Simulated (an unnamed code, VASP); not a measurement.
# One calculation of Al5BP6, two programs

```
Al B P
1.0
     6.53585    0.00000    0.00000
    -3.26793    5.66022    0.00000
     0.00000    0.00000    6.20227
Al B P
5 1 6
Cartesian
  4.4503 0.0000 0.0020
  1.0428 1.8062 0.0020
  -2.2251 3.8540 0.0020
  3.2679 1.8867 3.1041
  0.0000 3.7735 3.1041
  0.0000 0.0000 3.0903
  4.6297 0.0000 2.3934
  0.9531 1.6507 2.3934
  -2.3149 4.0095 2.3934
  0.0000 0.0000 5.1178
  3.2679 1.8867 5.4797
  0.0000 3.7735 5.4797
```

Alike in both runs: functional PBE; k mesh 6 × 6 × 6; occupations gaussian, width 0.02 eV; no spin polarisation.

The unnamed code relaxed the structure, and its values are those at the end. VASP's run is a single point on that final structure, the one shown.

|  | VASP | unnamed code |
| --- | --- | --- |
| version | VASP 6.6.1 | unnamed code |
| potentials or method | VASP PAW PBE potentials, release 64 (Al, B, P) | scalar-relativistic, plane waves, PAW |
| plane-wave cutoff (eV) | 520 | 420 |
| valence electrons in the cell | 48 | 48 |

The unnamed code gave:

* gap on the k mesh at the Fermi level (eV): 1.40
* least direct gap on the mesh (eV): 1.99
* pressure (GPa): 0.0

**Question.** Which values does VASP return?

**Answer.** gap on the k mesh at the Fermi level (eV): 1.40; least direct gap on the mesh (eV): 1.99; pressure (GPa): -0.1.

Time and hardware:

- unnamed code: 274 s of wall time on 1 thread of an Intel Xeon at 2.5 GHz (Skylake/Cascade Lake), started by `dft run input.yaml --threads 1 --pin off --max-ram 2560MiB --backend cpu --events-out ev --progress --plain --runs-dir out`.

Each run was timed once on a host shared with other jobs, which can slow it. The unnamed code's time covers its whole relaxation, of 5 steps. The unnamed code was a development build.
